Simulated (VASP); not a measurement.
Write the native input for VASP 6.6.1 that does the following.

| Item | Value |
| --- | --- |
| Task | single point |
| Functional | PBE |
| Potentials or basis | VASP PAW PBE potentials, release 64 (Ga_d, N) |
| Cutoff | 520 eV |
| k mesh | 6 × 6 × 6 |
| Occupations | gaussian, width 0.01 eV |
| Spin | no spin polarisation |
| Dipole correction | no |
| Further INCAR settings | ALGO = Normal; EDIFF = 1e-06; NBANDS = 16 |

The structure of GaN lies in POSCAR:

```
GaN
1.0
    0.0000000000      2.2489525411      2.2714420665
    2.2489525411      0.0000000000      2.2714420665
    2.2489525411      2.2489525411      0.0000000000
Ga N
1 1
Direct
    0.0000000000      0.0000000000      0.0000000000
    0.2500000000      0.2500000000      0.2500000000
```

This cell differs from its parent crystal: uniaxial z strain +1.0%.

The input as run:

INCAR

```
SYSTEM = GaN
PREC = Accurate ; ENCUT = 520
EDIFF = 1E-6 ; ISMEAR = 0
SIGMA = 0.01 ; LREAL = .False.
LASPH = .True. ; NELM = 80
ALGO = Normal ; ISIF = 2
LWAVE = .False. ; LCHARG = .False.
GGA = PE ; NBANDS = 16
```

KPOINTS

```
Automatic mesh
0
Gamma
  6 6 6
  0 0 0
```

Potentials or basis: VASP PAW PBE potentials, release 64 (Ga_d, N).

Launch:

```bash
$ cat potpaw_PBE.64/Ga_d/POTCAR potpaw_PBE.64/N/POTCAR > POTCAR
$ mpirun -np 1 vasp_std > vasp.out
```

Results of the run:

```
Pressure               : 4.3 GPa
Band gap on the k mesh : 1.68 eV
```

Caveat: the cell differs from its parent crystal (uniaxial z strain +1.0%); the cell stands under pressure; the structure was generated, so it needn't be the stable form of GaN.

It took 18 s on 1 thread of Intel Xeon 8259CL, with other jobs on the host, peak memory 0.14 GiB.
